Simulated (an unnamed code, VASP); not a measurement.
**One calculation of Sb, two programs**

Contents of INCAR:

```
ALGO     = Normal         # electronic algorithm
DIPOL    = 0.5 0.5 0.503
EDIFF    = 1E-6           # SCF threshold, eV
ENCUT    = 400            # plane-wave cutoff, eV
GGA      = PE             # functional
GGA_COMPAT= F            
IDIPOL   = 3            
ISIF     = 2              # what is computed and relaxed
ISMEAR   = 0              # smearing method
LASPH    = T              # aspherical terms in the spheres
LCHARG   = F              # write CHGCAR
LDIPOL   = T            
LREAL    = F              # projectors in reciprocal space
LWAVE    = F              # write WAVECAR
NBANDS   = 54             # bands
NELM     = 120            # most SCF steps
NELMDL   = -8           
PREC     = Accurate       # precision mode
SIGMA    = 0.1            # smearing width, eV
```

KPOINTS

```
k-points
0
Gamma
  18 18 1
```

The input POSCAR:

```
Sb
1.0
    4.3012006600      0.0000000000      0.0000000000
   -2.1506003300      3.7249490400      0.0000000000
    0.0000000000      0.0000000000     25.9924888534
Sb
6
Direct
    0.3333333333      0.6666666665      0.3270175491
    0.6666666667      0.3333333333      0.3848992319
    0.0000000000      0.0000000000      0.4710591586
    0.3333333333      0.6666666665      0.5306535503
    0.6666666667      0.3333333333      0.6220145074
    0.0000000000      0.0000000000      0.6818450415
```

Input for the unnamed code:

```yaml
crystal:
  lattice:
    - [4.30120066, 0.0, 0.0]
    - [-2.15060033, 3.72494904, 0.0]
    - [0.0, 0.0, 25.9924888534]
  atoms:
    - { symbol: Sb, position: [0.3333333333, 0.6666666665, 0.3270175491] }
    - { symbol: Sb, position: [0.6666666667, 0.3333333333, 0.3848992319] }
    - { symbol: Sb, position: [0.0, 0.0, 0.4710591586] }
    - { symbol: Sb, position: [0.3333333333, 0.6666666665, 0.5306535503] }
    - { symbol: Sb, position: [0.6666666667, 0.3333333333, 0.6220145074] }
    - { symbol: Sb, position: [0.0, 0.0, 0.6818450415] }
basis:
  ecutwfc: 420
  fft_grid_basis: typed
kpoints:
  mp_grid: { grid: [18, 18, 1] }
hamiltonian:
  xc: pbe
scf:
  occupations: { method: gaussian, width: 0.1 }
output:
  forces: true
  eigenvalues: true
  band_densities:
    - { e_range: [-2.0, -1.0] }
    - { e_range: [-1.0, -0.5] }
    - { e_range: [-0.5, -0.25] }
    - { e_range: [-0.25, 0.0] }
    - { e_range: [0.0, 0.25] }
    - { e_range: [0.25, 0.5] }
    - { e_range: [0.5, 1.0] }
    - { e_range: [1.0, 1.5] }
  band_residual_tolerance: 1.0e-05
  write_potential: true
  elf: true
  write_density: true
  volumetric_format: npy
efield:
  axis: 3
  dipole_correction: true
  ramp_width: 0.04
checkpoint:
  read: start.run
  write: ck
  compress: false
  write_wavefunctions: false
  write_every: 100000
```

Alike in both runs: task single point; functional PBE; k mesh 18 × 18 × 1; occupations gaussian, width 0.1 eV; no spin polarisation.

|  | VASP | unnamed code |
| --- | --- | --- |
| version | VASP 6.6.1 | unnamed code |
| potentials or method | VASP PAW PBE potentials, release 64 (Sb_d_GW) | scalar-relativistic, plane waves, PAW |
| plane-wave cutoff (eV) | 400 | 420 |
| valence electrons in the cell | 90 | 90 |

|  | VASP | unnamed code | unnamed code less VASP |
| --- | --- | --- | --- |
| gap on the k mesh at the Fermi level (eV) | none | none | - |
| rms of the force components (eV/Å) | 0.107 | 0.107 | -0.0001 |

Atom by atom the forces differ by 0.001 eV/Å (rms over components). A gap of «none» marks a metal or a gap that the smearing closes. The unnamed code's warnings: xc potential rough in thin density.

Spin-orbit coupling is off throughout.

Time and hardware:

- unnamed code: 114 s of wall time on 1 thread of an Intel Xeon Platinum 8488C (Sapphire Rapids), started by `dft run input.yaml --threads 1 --pin off --max-ram 2211MiB --backend cpu --events-out ev --progress --plain --runs-dir out`.

Each run was timed once on a shared host, so it is rough. A run may also have computed things that aren't shown. The unnamed code was a development build.
